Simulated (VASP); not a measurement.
# Ta3N (Cm) in VASP: single point with PBE

Aim: the single point of Ta3N with PBE.

Everything below comes from runs of VASP 6.6.1. Logs are shortened: lines on timing, memory, paths and dates and some standing lists are left out, and cuts for length are marked.

## Step 1: The cell of the first run

Symmetry: Cm, No. 8, monoclinic system. The conventional cell has a = 5.234 Å, b = 3.022 Å, c = 7.558 Å, α = 90.00°, β = 90.00°, γ = 90.00°. Ta (site symmetry m) has 12 Ta at 3.02 Å and 2 N at 3.68 to 3.88 Å within 4.0 Å. Within 2.8 Å of Ta (site symmetry m) lie 3 N at 2.09 to 2.18 Å. Within 2.9 Å of Ta (site symmetry m) lie 3 N at 2.19 to 2.27 Å. N (site symmetry m) has 6 Ta at 2.09 to 2.27 Å within 2.8 Å.

## Step 2: Single point, PBE

Contents of INCAR:

```
ALGO     = Normal         # electronic algorithm
EDIFF    = 1E-6           # SCF threshold, eV
ENCUT    = 520            # plane-wave cutoff, eV
GGA      = PE             # functional
ISIF     = 2              # what is computed and relaxed
ISMEAR   = 0              # smearing method
LASPH    = True           # aspherical terms in the spheres
LCHARG   = False          # write CHGCAR
LREAL    = False          # projectors in reciprocal space
LWAVE    = False          # write WAVECAR
NBANDS   = 27             # bands
NELM     = 80             # most SCF steps
PREC     = Accurate       # precision mode
SIGMA    = 0.15           # smearing width, eV
```

Contents of KPOINTS:

```
k-points
0
Gamma
  18 18 6
```

Contents of POSCAR:

```
Ta3N
1.0
    3.0217748255      0.0000000000      0.0000000000
   -1.5108874128      2.6169337634      0.0000000000
    0.0000000000      0.0000000000      7.5575881873
Ta N
3 1
Direct
   -0.0275808510     -0.0137904255      0.4864962107
    0.3057524823      0.6528762411      0.1600912654
    0.6390858156      0.3195429078      0.8129011560
    0.0000000000      0.0000000000      0.0000000000
```

Potentials or basis: VASP PAW PBE potentials, release 64 (Ta_pv, N).

On the command line:

```
cat potpaw_PBE.64/Ta_pv/POTCAR potpaw_PBE.64/N/POTCAR > POTCAR
mpirun -np 1 vasp_std > vasp.out
```

OUTCAR:

```text
EDIFF = 1E-6
   ENCUT = 520
   GGA = PE
   ISIF = 2
   ISMEAR = 0
   LASPH = True
   LREAL = False
   NELM = 80
   PREC = Accurate

 ion  position               nearest neighbor table
   1  0.972  0.986  0.486-   3 3.02   2 3.02   2 3.02   3 3.02   2 3.02   3 3.02
   2  0.306  0.653  0.160-   4 2.09   4 2.09   4 2.18   1 3.02   1 3.02   1 3.02   3 3.15   3 3.15
                             3 3.15
   3  0.639  0.320  0.813-   4 2.19   4 2.27   4 2.27   1 3.02   1 3.02   1 3.02   2 3.15   2 3.15
                             2 3.15
   4  0.000  0.000  0.000-   2 2.09   2 2.09   2 2.18   3 2.19   3 2.27   3 2.27

  LATTYP: Found a hexagonal cell.
 ALAT       =     3.0217748255
 C/A-ratio  =     2.5010428055

  Lattice vectors:

 A1 = (   3.0217748255,   0.0000000000,   0.0000000000)
 A2 = (  -1.5108874128,   2.6169337634,   0.0000000000)
 A3 = (   0.0000000000,   0.0000000000,   7.5575881873)

Analysis of symmetry for initial positions (statically):
=====================================================================
 Subroutine PRICEL returns:
 Original cell was already a primitive cell.

 Routine SETGRP: Setting up the symmetry group for a
 hexagonal supercell.

 Subroutine GETGRP returns: Found  2 space group operations
 (whereof  2 operations were pure point group operations)
 out of a pool of 24 trial point group operations.

The static configuration has the point symmetry C_1h.

Analysis of symmetry for dynamics (positions and initial velocities):
=====================================================================
 Subroutine PRICEL returns:
 Original cell was already a primitive cell.

 Routine SETGRP: Setting up the symmetry group for a
 hexagonal supercell.

 Subroutine GETGRP returns: Found  2 space group operations
 (whereof  2 operations were pure point group operations)
 out of a pool of 24 trial point group operations.

The dynamic configuration has the point symmetry C_1h.

 Subroutine INISYM returns: Found  2 space group operations
 (whereof  2 operations are pure point group operations),
 and found     1 'primitive' translations

----------------------------------------------------------------------------------------

                                     Primitive cell

  volume of cell :      59.7638

  direct lattice vectors                    reciprocal lattice vectors
     3.021774826  0.000000000  0.000000000     0.330931343  0.191063300  0.000000000
    -1.510887413  2.616933763  0.000000000     0.000000000  0.382126599  0.000000000
     0.000000000  0.000000000  7.557588187     0.000000000  0.000000000  0.132317345

  length of vectors
     3.021774826  3.021774826  7.557588187     0.382126599  0.382126599  0.132317345

  position of ions in fractional coordinates (direct lattice)
     0.972419149  0.986209575  0.486496211
     0.305752482  0.652876241  0.160091265
     0.639085816  0.319542908  0.812901156
     0.000000000  0.000000000  0.000000000

  ion indices of the primitive-cell ions
   primitive index   ion index
                 1           1
                 2           2
                 3           3
                 4           4

----------------------------------------------------------------------------------------

 KPOINTS: k-points

Automatic generation of k-mesh.
 Grid dimensions read from file:
 generate k-points for:   18   18    6

 Generating k-lattice:

  Cartesian coordinates                     Fractional coordinates (reciprocal lattice)
     0.018385075  0.010614628  0.000000000     0.055555556  0.000000000  0.000000000
     0.000000000  0.021229256  0.000000000     0.000000000  0.055555556  0.000000000
     0.000000000  0.000000000  0.022052891     0.000000000  0.000000000  0.166666667

  Length of vectors
     0.021229256  0.021229256  0.022052891

  Shift w.r.t. Gamma in fractional coordinates (k-lattice)
     0.000000000  0.000000000  0.000000000

 Subroutine IBZKPT returns following result:
 ===========================================

 Found    524 irreducible k-points:

 Following reciprocal coordinates:
            Coordinates               Weight
  0.000000  0.000000  0.000000      1.000000
  0.055556 -0.000000  0.000000      2.000000
  0.000000  0.055556  0.000000      4.000000
  0.111111 -0.000000  0.000000      2.000000
  0.000000  0.111111  0.000000      4.000000
  0.166667 -0.000000  0.000000      2.000000
[... 16 lines left out ...]
 -0.055556  0.166667  0.000000      4.000000
 -0.166667  0.111111  0.000000      4.000000
 [... further k-points ...]
   k-points           NKPTS =    524   k-points in BZ     NKDIM =    524   number of bands    NBANDS=     27
   number of dos      NEDOS =    301   number of ions     NIONS =      4
   total plane-waves  NPLWV =  32256
   dimension x,y,z NGX =    24 NGY =   24 NGZ =   56
   dimension x,y,z NGXF=    48 NGYF=   48 NGZF=  112
   ions per type =               3   1
   NGX,Y,Z   is equivalent  to a cutoff of  13.20, 13.20, 12.32 a.u.
   NGXF,Y,Z  is equivalent  to a cutoff of  26.41, 26.41, 24.64 a.u.
 SYSTEM =  unknown system
   PREC   = accura    normal or accurate (medium, high low for compatibility)
   ISTART =      0    job   : 0-new  1-cont  2-samecut
   ICHARG =      2    charge: 1-file 2-atom 10-const
   ISPIN  =      1    spin polarized calculation?
   LNONCOLLINEAR =      F non collinear calculations
   LSORBIT =      F    spin-orbit coupling
   LASPH  =      T    aspherical Exc in radial PAW
   ENCUT  =  520.0 eV  38.22 Ry    6.18 a.u.   5.62  5.62 14.05*2*pi/ulx,y,z
   NELM   =     80;   NELMIN=  2; NELMDL= -5     # of ELM steps
   EDIFF  = 0.1E-05   stopping-criterion for ELM
   LREAL  =      F    real-space projection
   EDIFFG = 0.1E-04   stopping-criterion for IOM
   NSW    =      0    number of steps for IOM
   IBRION =     -1    ionic relax: 0-MD 1-quasi-New 2-CG
   NFREE  =      0    steps in history (QN), initial steepest desc. (CG)
   ISIF   =      2    stress and relaxation
   ISYM   =      2    0-nonsym 1-usesym 2-fastsym
   POTIM  = 0.5000    time-step for ionic-motion
   TEBEG  =    0.0;   TEEND  =   0.0 temperature during run
   PSTRESS=    0.0 pullay stress
   NELECT =      38.0000    total number of electrons
   NUPDOWN=      -1.0000    fix difference up-down
   EMIN   =  10.00;   EMAX   =-10.00  energy-range for DOS
   EFERMI =   0.00;   METHOD = LEGACY
   ISMEAR =     0;   SIGMA  =   0.15  broadening in eV -4-tet -1-fermi 0-gaus
   EFERMI_NEDOS =   21; number of points for ismear=-14 and -15
   IALGO  =     38    algorithm
   IMIX   =      4    mixing-type and parameters
     AMIX     =   0.40;   BMIX     =  1.00
     AMIX_MAG =   1.60;   BMIX_MAG =  1.00
  volume/ion in A,a.u.               =      14.94       100.83
  Fermi-wavevector in a.u.,A,eV,Ry     =   1.407743  2.660248 26.963211  1.981740
  Thomas-Fermi vector in A             =   2.529971
   LORBIT       =      0    0 simple, 1 ext, 2 COOP (PROOUT), +10 PAW based schemes
   GGA     = PE    functional components
   LHFCALC =     F    Hartree Fock is set to
   AEXX    =    0.0000 exact exchange contribution
   IVDW    =     0    specifies the selected vdW correction
   LEPSILON=     F    determine dielectric tensor
   LRPA    =     F    only Hartree local field effects (RPA)
 non-spin polarized calculation
 Gauss-broadening in eV      SIGMA  =   0.15
  energy-cutoff  :      520.00
  volume of cell :       59.76
 maximum number of plane-waves:      1636
   NGX = 11   NGY = 11   NGZ = 29

 number of electron      38.0000002 magnetization

 Free energy of the ion-electron system (eV)
  ---------------------------------------------------
  ext. energy  EPLUGINS =         0.00000000
  ---------------------------------------------------
  free energy    TOTEN  =       -45.51634563 eV

  energy without entropy =      -45.47885074  energy(sigma->0) =      -45.49759818

 E-fermi :   6.6487     XC(G=0): -12.6967

 val. band max:        6.6459761887   @ k =   0.3333   0.1111   0.1667
 cond. band min:       6.6497718282   @ k =  -0.1111   0.1111   0.3333
 fundamental gap:      0.0037956395
 Fermi energy:         6.6486527207

 k-point     1 :       0.0000    0.0000    0.0000
  band No.  band energies     occupation
      1     -28.5257      2.00000
      2     -28.2204      2.00000
      3     -27.8903      2.00000
      4     -27.8896      2.00000
      5     -27.8611      2.00000
      6     -27.8449      2.00000
[... 19 lines left out ...]
     26       9.0940      0.00000
     27       9.9863      0.00000

 k-point     2 :       0.0556   -0.0000    0.0000
  band No.  band energies     occupation
      1     -28.5207      2.00000
      2     -28.2175      2.00000
      3     -27.9123      2.00000
      4     -27.8976      2.00000
      5     -27.8679      2.00000
      6     -27.8645      2.00000
[... 19 lines left out ...]
     26       9.1805      0.00000
     27      10.1605      0.00000

 k-point     3 :       0.0000    0.0556    0.0000
  band No.  band energies     occupation
      1     -28.5208      2.00000
      2     -28.2173      2.00000
      3     -27.9143      2.00000
      4     -27.8969      2.00000
      5     -27.8801      2.00000
      6     -27.8513      2.00000
[... 19 lines left out ...]
     26       9.2068      0.00000
     27      10.1643      0.00000

 k-point     4 :       0.1111   -0.0000    0.0000
  band No.  band energies     occupation
      1     -28.5068      2.00000
      2     -28.2113      2.00000
      3     -27.9744      2.00000
      4     -27.9333      2.00000
      5     -27.9178      2.00000
      6     -27.8753      2.00000
[... 19 lines left out ...]
     26       9.5501      0.00000
     27      10.4909      0.00000
[... 516 lines left out ...]
      4     -28.0012      2.00000
      5     -27.9275      2.00000
      6     -27.8921      2.00000
[... 19 lines left out ...]
     26       9.8316      0.00000
     27      10.6154      0.00000

 k-point    23 :      -0.0556    0.1667    0.0000
  band No.  band energies     occupation
      1     -28.4958      2.00000
      2     -28.2083      2.00000
      3     -28.0343      2.00000
      4     -28.0059      2.00000
      5     -27.9263      2.00000
      6     -27.8787      2.00000
[... 19 lines left out ...]
     26       9.8613      0.00000
     27      10.6281      0.00000

 k-point    24 :      -0.1667    0.1111    0.0000
  band No.  band energies     occupation
      1     -28.4952      2.00000
      2     -28.2092      2.00000
      3     -28.0290      2.00000
      4     -28.0008      2.00000
      5     -27.9273      2.00000
      6     -27.8871      2.00000
[... 19 lines left out ...]
     26       9.7927      0.00000
     27      10.6125      0.00000

 [... further k-points ...]

------------------------ aborting loop because EDIFF is reached ----------------------------------------

  FORCE on cell =-STRESS in cart. coord.  units (eV):
  Direction    XX          YY          ZZ          XY          YZ          ZX
  --------------------------------------------------------------------------------------
  -------------------------------------------------------------------------------------
  Total        0.4096403      0.6518535      0.4145968     -0.2097627      0.0096002      0.0166278
  in kB       10.9818430     17.4752140     11.1147188     -5.6234243      0.2573657      0.4457675
  external PRESSURE =      13.1905919 kB  Pullay stress =       0.0000000 kB

 VOLUME and BASIS-vectors are now :
 -----------------------------------------------------------------------------
  energy-cutoff  :      520.00
  volume of cell :       59.76
      direct lattice vectors                 reciprocal lattice vectors
     3.021774826  0.000000000  0.000000000     0.330931343  0.191063300  0.000000000
    -1.510887413  2.616933763  0.000000000     0.000000000  0.382126599  0.000000000
     0.000000000  0.000000000  7.557588187     0.000000000  0.000000000  0.132317345

 POSITION                                       TOTAL-FORCE (eV/Angst)
 -----------------------------------------------------------------------------------
      1.44838      2.58085      3.67674         0.019310      0.011149      0.116399
     -0.06251      1.70853      1.20990         0.433195      0.250105      0.903525
      1.44838      0.83622      6.14357         0.319434      0.184426      0.558741
      0.00000      0.00000      0.00000        -0.771939     -0.445679     -1.578665
 -----------------------------------------------------------------------------------
    total drift:                               -0.000028     -0.000016     -0.000244

  FREE ENERGIE OF THE ION-ELECTRON SYSTEM (eV)
  ---------------------------------------------------
  free  energy   TOTEN  =       -45.5163456312 eV

  energy  without entropy=      -45.4788507360  energy(sigma->0) =      -45.49759818
```

It took 10 min on 1 thread of Intel Xeon Platinum 8488C (Sapphire Rapids), shared host; peak memory 0.72 GiB.

Results:

| Quantity | Value |
| --- | --- |
| Free energy | -45.5163 eV |
| Pressure | 1.3 GPa |
| Largest force | 1.813 eV/Å |
| Band gap on the k mesh | zero (bands 19 and 20 overlap by 0.85 eV) |

Forces in eV/Å, atoms in the order of the input:
```
Ta   0.019  0.011  0.116
Ta   0.433  0.250  0.904
Ta   0.319  0.184  0.559
N   -0.772 -0.446 -1.579
```

Caveat: the cell differs from its parent crystal (all Ta atoms moved +0.125 Å, as atom 1 towards its neighbour atom 2 (Ta) at 3.021 Å); spin-orbit coupling is left out, which moves the levels of the heavy elements; forces of over 1 eV/Å act on the atoms, so gaps and moduli don't describe the material at rest.
